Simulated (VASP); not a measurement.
# ReW4 in VASP: single point with r2SCAN+U

Aim: the single point of ReW4 with r2SCAN+U.

Program: VASP 6.6.1. These are calculated values, not measurements. Logs are shortened: lines on timing, memory, paths and dates and some standing lists are left out, and cuts for length are marked.

### Step 1. The cell of the first run

The cell holds a slab with vacuum, 5 atoms: a = 3.169 Å, b = 3.169 Å, c = 22.337 Å, α = 90.00°, β = 90.00°, γ = 90.00°.

### Step 2. Single point, r2SCAN+U

POSCAR reads:

```
ReW4
1.0
    3.1686210655      0.0000000000      0.0000000000
    0.0000000000      3.1686210655      0.0000000000
    0.0000000000      0.0000000000     22.3372000000
W Re
4 1
Direct
    0.0000000000      0.0000000000      0.3650615703
    0.5000000000      0.5000000000      0.4280451031
    0.5000000000      0.5000000000      0.5719548985
    0.0000000000      0.0000000000      0.6349384318
    0.0000000000      0.0000000000      0.4999999963
```

INCAR.step1 reads:

```
PREC = Accurate ; ENCUT = 520
ISMEAR = -1 ; SIGMA = 0.08
LREAL = False ; LASPH = True
NELM = 150 ; LMAXMIX = 4
LDAU = True ; LDAUTYPE = 2
LDAUL = 2 -1 ; LDAUU = 4 0
LDAUJ = 0 0 ; LDIPOL = True
IDIPOL = 3 ; DIPOL = 0.5 0.5 0.500
NBANDS = 40 ; GGA = PE
ALGO = Normal ; EDIFF = 1E-4
LWAVE = True ; LCHARG = False
```

INCAR.step2 reads:

```
PREC = Accurate ; ENCUT = 520
EDIFF = 1E-7 ; ISMEAR = -1
SIGMA = 0.08 ; LREAL = False
LASPH = True ; NELM = 150
ALGO = Normal ; ISIF = 2
LWAVE = False ; LCHARG = False
LMAXMIX = 4 ; LDAU = True
LDAUTYPE = 2 ; LDAUL = 2 -1
LDAUU = 4 0 ; LDAUJ = 0 0
LDAUPRINT = 1 ; LDIPOL = True
IDIPOL = 3 ; DIPOL = 0.5 0.5 0.500
METAGGA = R2SCAN ; LMIXTAU = True
NBANDS = 40 ; ISTART = 1
```

KPOINTS reads:

```
Automatic mesh
0
Gamma
  10 10 1
```

Potentials or basis: VASP PAW PBE potentials, release 64 (W_sv, Re).

Command:

```
$ cat potpaw_PBE.64/W_sv/POTCAR potpaw_PBE.64/Re/POTCAR > POTCAR
$ cp INCAR.step1 INCAR
$ mpirun -np 1 vasp_std > vasp.out
$ cp INCAR.step2 INCAR
$ mpirun -np 1 vasp_std > vasp.out
```

OUTCAR:

```text
PREC = Accurate
   ENCUT = 520
   EDIFF = 1E-7
   ISMEAR = -1
   LREAL = False
   LASPH = True
   NELM = 150
   ISIF = 2
   METAGGA = R2SCAN
   ISTART = 1

 ion  position               nearest neighbor table
   1  0.000  0.000  0.365-   2 2.65   2 2.65   2 2.65   2 2.65   5 3.01
   2  0.500  0.500  0.428-   1 2.65   1 2.65   1 2.65   1 2.65   5 2.76   5 2.76   5 2.76   5 2.76
                             3 3.21
   3  0.500  0.500  0.572-   4 2.65   4 2.65   4 2.65   4 2.65   5 2.76   5 2.76   5 2.76   5 2.76
                             2 3.21
   4  0.000  0.000  0.635-   3 2.65   3 2.65   3 2.65   3 2.65   5 3.01
   5  0.000  0.000  0.500-   2 2.76   2 2.76   2 2.76   2 2.76   3 2.76   3 2.76   3 2.76   3 2.76
                             1 3.01   4 3.01

  LATTYP: Found a simple tetragonal cell.
 ALAT       =     3.1686210655
 C/A-ratio  =     7.0495018301

  Lattice vectors:

 A1 = (   3.1686210655,   0.0000000000,   0.0000000000)
 A2 = (   0.0000000000,   3.1686210655,   0.0000000000)
 A3 = (   0.0000000000,   0.0000000000,  22.3372000000)

Analysis of symmetry for initial positions (statically):
=====================================================================
 Subroutine PRICEL returns:
 Original cell was already a primitive cell.

 Routine SETGRP: Setting up the symmetry group for a
 simple tetragonal supercell.

 Subroutine GETGRP returns: Found 16 space group operations
 (whereof 16 operations were pure point group operations)
 out of a pool of 16 trial point group operations.

The static configuration has the point symmetry D_4h.

Analysis of symmetry for dynamics (positions and initial velocities):
=====================================================================
 Subroutine PRICEL returns:
 Original cell was already a primitive cell.

 Routine SETGRP: Setting up the symmetry group for a
 simple tetragonal supercell.

 Subroutine GETGRP returns: Found 16 space group operations
 (whereof 16 operations were pure point group operations)
 out of a pool of 16 trial point group operations.

The dynamic configuration has the point symmetry D_4h.

[... 143 lines left out ...]

 onsite density matrix

spin component  1
[... 116 lines left out ...]
  o =  0.2212  v =  0.0000  0.0000 -1.0000 -0.0000  0.0000  0.0000  0.0000  0.0000  0.0000  0.0000      0.0000  0.0000  0.0000  0.0000  0.0000  0.0000  0.0000  0.0000  0.0000  0.0000
  o =  0.2212  v =  0.0000  0.0000  0.0000  0.0000  0.0000  0.0000  0.0000 -1.0000 -0.0000  0.0000      0.0000  0.0000  0.0000  0.0000  0.0000  0.0000  0.0000  0.0000  0.0000  0.0000
  o =  0.2295  v =  0.0000  0.0000 -0.0000 -0.0000 -1.0000  0.0000  0.0000  0.0000  0.0000  0.0000      0.0000  0.0000  0.0000  0.0000  0.0000  0.0000  0.0000  0.0000  0.0000  0.0000
  o =  0.2295  v =  0.0000  0.0000  0.0000  0.0000  0.0000  0.0000  0.0000 -0.0000 -0.0000 -1.0000      0.0000  0.0000  0.0000  0.0000  0.0000  0.0000  0.0000  0.0000  0.0000  0.0000
  o =  0.3752  v =  0.0000  0.2428  0.0000  0.9701  0.0000  0.0000  0.0000  0.0000  0.0000  0.0000      0.0000  0.0000  0.0000  0.0000  0.0000  0.0000  0.0000  0.0000  0.0000  0.0000
  o =  0.3752  v =  0.0000  0.0000  0.0000  0.0000  0.0000  0.0000  0.2428  0.0000  0.9701  0.0000      0.0000  0.0000  0.0000  0.0000  0.0000  0.0000  0.0000  0.0000  0.0000  0.0000
  o =  0.3752  v =  0.0000  0.9701  0.0000 -0.2428  0.0000  0.0000  0.0000  0.0000  0.0000  0.0000      0.0000  0.0000  0.0000  0.0000  0.0000  0.0000  0.0000  0.0000  0.0000  0.0000
  o =  0.3752  v =  0.0000  0.0000  0.0000  0.0000  0.0000  0.0000  0.9701  0.0000 -0.2428  0.0000      0.0000  0.0000  0.0000  0.0000  0.0000  0.0000  0.0000  0.0000  0.0000  0.0000
  o =  0.4734  v =  1.0000  0.0000  0.0000  0.0000  0.0000  0.0000  0.0000  0.0000  0.0000  0.0000      0.0000  0.0000  0.0000  0.0000  0.0000  0.0000  0.0000  0.0000  0.0000  0.0000
  o =  0.4734  v =  0.0000  0.0000  0.0000  0.0000  0.0000  1.0000  0.0000  0.0000  0.0000  0.0000      0.0000  0.0000  0.0000  0.0000  0.0000  0.0000  0.0000  0.0000  0.0000  0.0000

 number of electron      62.9999998 magnetization

 dipolmoment           0.000000      0.000000     -0.000000 electrons x Angstroem

 Free energy of the ion-electron system (eV)
  ---------------------------------------------------
  ext. energy  EPLUGINS =         0.00000000
  ---------------------------------------------------
  free energy    TOTEN  =      -235.05386165 eV

  energy without entropy =     -234.96065030  energy(sigma->0) =     -235.00725598

 E-fermi :   1.2380     XC(G=0):  -6.2239

 val. band max:        1.2215988673   @ k =   0.5000   0.0000   0.0000
 cond. band min:       1.3298213479   @ k =   0.3000   0.2000   0.0000
 fundamental gap:      0.1082224806
 Fermi energy:         1.2380008886

 k-point     1 :       0.0000    0.0000    0.0000
  band No.  band energies     occupation
      1     -75.3012      2.00000
      2     -75.2969      2.00000
      3     -74.9909      2.00000
      4     -74.9904      2.00000
      5     -39.0785      2.00000
      6     -39.0284      2.00000
[... 892 lines left out ...]
     39       5.0146      0.00000
     40       5.4116      0.00000

------------------------ aborting loop because EDIFF is reached ----------------------------------------

 vacuum level on the upper side and lower side of the slab       (xc-potential included)        -0.007        -0.007

  FORCE on cell =-STRESS in cart. coord.  units (eV):
  Direction    XX          YY          ZZ          XY          YZ          ZX
  --------------------------------------------------------------------------------------
  -------------------------------------------------------------------------------------
  Total       -0.6839005     -0.6839005      2.5056498      0.0000000      0.0000000      0.0000000
  in kB       -4.8857826     -4.8857826     17.9003539      0.0000000      0.0000000      0.0000000
  external PRESSURE =       2.7095962 kB  Pullay stress =       0.0000000 kB

 VOLUME and BASIS-vectors are now :
 -----------------------------------------------------------------------------
  energy-cutoff  :      520.00
  volume of cell :      224.27
      direct lattice vectors                 reciprocal lattice vectors
     3.168621066  0.000000000  0.000000000     0.315594695  0.000000000  0.000000000
     0.000000000  3.168621066  0.000000000     0.000000000  0.315594695  0.000000000
     0.000000000  0.000000000 22.337200000     0.000000000  0.000000000  0.044768368

 POSITION                                       TOTAL-FORCE (eV/Angst)
 -----------------------------------------------------------------------------------
      0.00000      0.00000      8.15445        -0.000000     -0.000000     -0.578617
      1.58431      1.58431      9.56133         0.000000      0.000000      0.291265
      1.58431      1.58431     12.77587         0.000000     -0.000000     -0.291265
      0.00000      0.00000     14.18275        -0.000000      0.000000      0.578617
      0.00000      0.00000     11.16860         0.000000     -0.000000     -0.000000
 -----------------------------------------------------------------------------------
    total drift:                                0.000000      0.000000     -0.000150

  FREE ENERGIE OF THE ION-ELECTRON SYSTEM (eV)
  ---------------------------------------------------
  free  energy   TOTEN  =      -235.0538616535 eV

  energy  without entropy=     -234.9606502989  energy(sigma->0) =     -235.00725598

 vacuum level on the upper side and lower side of the slab         5.412         5.412
```

OUTCAR.step1:

```text
PREC = Accurate
   ENCUT = 520
   ISMEAR = -1
   LREAL = False
   LASPH = True
   NELM = 150
   GGA = PE
   EDIFF = 1E-4

[... 1138 lines left out ...]
      0.00000      0.00000     14.18275         0.000000      0.000000      0.911074
      0.00000      0.00000     11.16860         0.000000     -0.000000     -0.000000
 -----------------------------------------------------------------------------------
    total drift:                                0.000000      0.000000     -0.000141

  FREE ENERGIE OF THE ION-ELECTRON SYSTEM (eV)
  ---------------------------------------------------
  free  energy   TOTEN  =       -41.6506996756 eV

  energy  without entropy=      -41.5465101202  energy(sigma->0) =      -41.59860490

 vacuum level on the upper side and lower side of the slab         5.416         5.416
```

OSZICAR.step1:

```text
N       E                     dE             d eps       ncg     rms          rms(c)
DAV:   1     0.683765987058E+03    0.68377E+03   -0.38319E+04  2824   0.150E+03
DAV:   2    -0.174769536277E+02   -0.70124E+03   -0.67992E+03  2688   0.519E+02
DAV:   3    -0.444736105866E+02   -0.26997E+02   -0.25868E+02  2816   0.105E+02
DAV:   4    -0.455059839057E+02   -0.10324E+01   -0.96079E+00  2376   0.148E+01
DAV:   5    -0.455848659713E+02   -0.78882E-01   -0.77664E-01  2768   0.573E+00    0.459E+01
DAV:   6    -0.431777260467E+02    0.24071E+01   -0.13969E+01  2512   0.265E+01    0.203E+01
DAV:   7    -0.520853995152E+02   -0.89077E+01   -0.50820E+01  2536   0.727E+01    0.176E+01
DAV:   8    -0.417722396688E+02    0.10313E+02   -0.42338E+01  2760   0.555E+01    0.451E+00
DAV:   9    -0.416722531136E+02    0.99987E-01   -0.16946E+00  2688   0.954E+00    0.267E+00
DAV:  10    -0.416476323861E+02    0.24621E-01   -0.12110E-01  2640   0.325E+00    0.167E+00
DAV:  11    -0.416473061904E+02    0.32620E-03   -0.25176E-02  2584   0.153E+00    0.142E+00
DAV:  12    -0.416502588056E+02   -0.29526E-02   -0.70022E-02  2632   0.354E+00    0.266E-01
DAV:  13    -0.416503951220E+02   -0.13632E-03   -0.66480E-03  2728   0.661E-01    0.123E-01
DAV:  14    -0.416506765645E+02   -0.28144E-03   -0.11083E-03  2432   0.335E-01    0.517E-02
DAV:  15    -0.416506996756E+02   -0.23111E-04   -0.15866E-04  1424   0.140E-01
   1 F= -.41650700E+02 E0= -.41598605E+02  d E =-.104190E+00
```

Wall time 27 min (1 thread of AMD EPYC (Zen 3), shared host); peak memory 0.4 GiB.

Results:

```
Free energy            : -235.0539 eV
Largest force          : 0.579 eV/Å
Band gap on the k mesh : zero (an odd number of electrons rules out a gap without spin polarisation)
```

Forces on the atoms (eV/Å):
```
W    0.000  0.000 -0.579
W    0.000  0.000  0.291
W    0.000  0.000 -0.291
W    0.000  0.000  0.579
Re   0.000  0.000  0.000
```

Levels at points of the mesh, in eV from the Fermi level:
| k point | band 30 | band 31 | band 32 | band 33 | band 34 | band 35 |
| --- | --- | --- | --- | --- | --- | --- |
| (0.00, 0.00, 0.00) | -0.59 | -0.26 | -0.22 | -0.22 | -0.10 | 0.82 |
| (0.50, 0.00, 0.00) | -0.76 | -0.30 | -0.02 | 1.05 | 1.49 | 1.56 |
| (0.50, 0.50, 0.00) | 1.39 | 1.44 | 1.44 | 1.90 | 2.05 | 2.05 |

Eigenvalues of the final occupation matrices:
```tsv
site	spin	trace	eigenvalues
site 1 d	1	1.67	0.22 0.23 0.38 0.38 0.47
site 1 d	2	1.67	0.22 0.23 0.38 0.38 0.47
site 2 d	1	1.63	0.20 0.20 0.41 0.41 0.41
site 2 d	2	1.63	0.20 0.20 0.41 0.41 0.41
site 3 d	1	1.63	0.20 0.20 0.41 0.41 0.41
site 3 d	2	1.63	0.20 0.20 0.41 0.41 0.41
site 4 d	1	1.67	0.22 0.23 0.38 0.38 0.47
site 4 d	2	1.67	0.22 0.23 0.38 0.38 0.47
```

Caveat: the PAW data sets were made with another functional, which shifts forces and pressure a little; spin-orbit coupling is left out, which moves the levels of the heavy elements; U without spin polarisation on a metal has little footing; the U is typed as a test and isn't derived for this compound.

The gap in the log of VASP goes by the Fermi energy; the results here count the filled bands.